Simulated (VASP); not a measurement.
Wanted: the native input for a VASP 6.6.1 run.

- Task: relaxation of shape and atoms at fixed volume
- Functional: PBEsol
- Potentials or basis: VASP PAW PBE potentials, release 64 (Bi_d, Te)
- Cutoff: 600 eV
- k mesh: 12 × 12 × 12
- Occupations: gaussian, width 0.1 eV
- Spin: no spin polarisation
- Dipole correction: no
- Further INCAR settings: ALGO = Normal; EDIFF = 1e-07; IBRION = 2; EDIFFG = -0.01; NSW = 50; ISIF = 4

The structure of BiTe lies in POSCAR:

```
BiTe
1.0
    2.4464661878      1.4124679121      3.3802584718
   -2.4464661878      1.4124679121      3.3802584718
    0.0000000000     -2.8249358242      3.3802584718
Bi Te
1 1
Direct
    0.5000000000      0.5000000000      0.5000000000
    0.0000000000      0.0000000000      0.0000000000
```

These files were run (other wordings do the same):

INCAR

```
SYSTEM = BiTe
PREC = Accurate ; ENCUT = 600
EDIFF = 1E-7 ; ISMEAR = 0
SIGMA = 0.1 ; LREAL = .FALSE.
LASPH = .TRUE. ; NELM = 60
ALGO = Normal ; ISIF = 4
LWAVE = .FALSE. ; LCHARG = .FALSE.
GGA = PS ; IBRION = 2
NSW = 50 ; EDIFFG = -0.01
```

KPOINTS

```
Automatic mesh
0
G
  12 12 12
  0 0 0
```

Potentials or basis: VASP PAW PBE potentials, release 64 (Bi_d, Te).

The run is started by

```bash
$ cat potpaw_PBE.64/Bi_d/POTCAR potpaw_PBE.64/Te/POTCAR > POTCAR
$ mpirun -np 1 vasp_std > vasp.out
```

Results of the run:

```yaml
Energy_gained_by_relaxing: 5.0 meV/atom
Ionic_steps: 9
Pressure_after_relaxing: -3.2 GPa
Band_gap_on_the_k_mesh: zero (an odd number of electrons rules out a gap without spin polarisation)
```

Caveat: the PAW data sets were made with another functional, which shifts forces and pressure a little; spin-orbit coupling is left out, which moves the levels of the heavy elements; an odd number of electrons without spin polarisation forces a metal; a magnetic or distorted state may lie lower.

Wall time 28 min on 1 thread of Intel Xeon 8259CL, on a shared host, peak memory 0.41 GiB.
